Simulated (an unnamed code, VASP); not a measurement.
Two plane-wave programs on NaHf2

INCAR

```
SYSTEM = NaHf2
PREC     = Accurate       ! precision mode
ENCUT    = 600            ! plane-wave cutoff, eV
EDIFF    = 1E-6           ! SCF threshold, eV
ISMEAR   = 0              ! smearing method
SIGMA    = 0.1            ! smearing width, eV
LREAL    = .False.        ! projectors in reciprocal space
LASPH    = .True.         ! aspherical terms in the spheres
NELM     = 60             ! most SCF steps
ALGO     = Fast           ! electronic algorithm
ISIF     = 3              ! what is computed and relaxed
LWAVE    = .False.        ! write WAVECAR
LCHARG   = .False.        ! write CHGCAR
GGA      = PE             ! functional
IBRION   = 2              ! ionic algorithm
NSW      = 100            ! ionic steps
EDIFFG   = -0.01          ! ionic threshold
```

The input KPOINTS:

```
Automatic mesh
0
Gamma
  12 12 16
  0 0 0
```

POSCAR

```
NaHf2
1.0
    5.3644943799      0.0000000000      0.0000000000
   -2.6822471899      4.6457884114      0.0000000000
    0.0000000000      0.0000000000      2.9055772108
Na Hf
1 2
Direct
    0.0000000000      0.0000000000      0.0000000000
    0.3333333333      0.6666666667      0.5000000000
    0.6666666667      0.3333333333      0.5000000000
```

Input for the unnamed code:

```yaml
crystal:
  lattice:
    - [5.3644943799, 0.0, 0.0]
    - [-2.6822471899, 4.6457884114, 0.0]
    - [0.0, 0.0, 2.9055772108]
  atoms:
    - { symbol: Na, position: [0.0, 0.0, 0.0] }
    - { symbol: Hf, position: [0.3333333333, 0.6666666667, 0.5] }
    - { symbol: Hf, position: [0.6666666667, 0.3333333333, 0.5] }
basis:
  ecutwfc: 420
kpoints:
  mp_grid: { grid: [12, 12, 16] }
hamiltonian:
  xc: pbe
scf:
  occupations: { method: gaussian, width: 0.1 }
output:
  forces: true
  stress: true
  eigenvalues: true
relax:
  adjacent_minimum: "off"
  f_tol: 0.01
  max_steps: 80
  cell: { stress_tol: 0.05 }
```

Alike in both runs: task relaxation of cell and atoms; functional PBE; k mesh 12 × 12 × 16; occupations gaussian, width 0.1 eV; no spin polarisation.

```csv
,VASP,unnamed code
version,VASP 6.6.1,unnamed code
potentials or method,"VASP PAW PBE potentials, release 64 (Na_pv, Hf_pv)","scalar-relativistic, plane waves, PAW"
plane-wave cutoff (eV),600,420
valence electrons in the cell,27,61
```

|  | VASP | unnamed code | unnamed code less VASP |
| --- | --- | --- | --- |
| gap on the k mesh at the Fermi level, each at its own relaxed structure (eV) | none | none | - |
| relaxed volume (Å³/atom) | 23.95 | 24.03 | +0.081 |
| relaxed length of the cell vector where the two differ most in proportion (Å) | 2.869 | 2.873 | +0.0035 |

A gap of «none» marks a metal or a gap that the smearing closes. VASP's potentials hold 27 valence electrons a cell and the unnamed code's 61, so a difference there can come from the potentials and not from the codes.

Neither program's run includes spin-orbit coupling.

Cost of the runs:

|  | unnamed code | VASP |
| --- | --- | --- |
| wall time | 56 s | not given |
| run on | 1 thread | 1 core |
| processor | Intel Xeon 6975P-C (Granite Rapids) | Intel Xeon Platinum 8488C (Sapphire Rapids) |
| launch command | `dft run input.yaml --threads 1 --pin off --max-ram 2560MiB --backend cpu --events-out ev --progress --plain --runs-dir out` | `mpirun -np 1 vasp_std > vasp.out` |

Each run was timed once on a host shared with other jobs, which can slow it. The unnamed code's time covers its whole relaxation, of 5 steps. The unnamed code was a development build. These times show the scale of the cost.
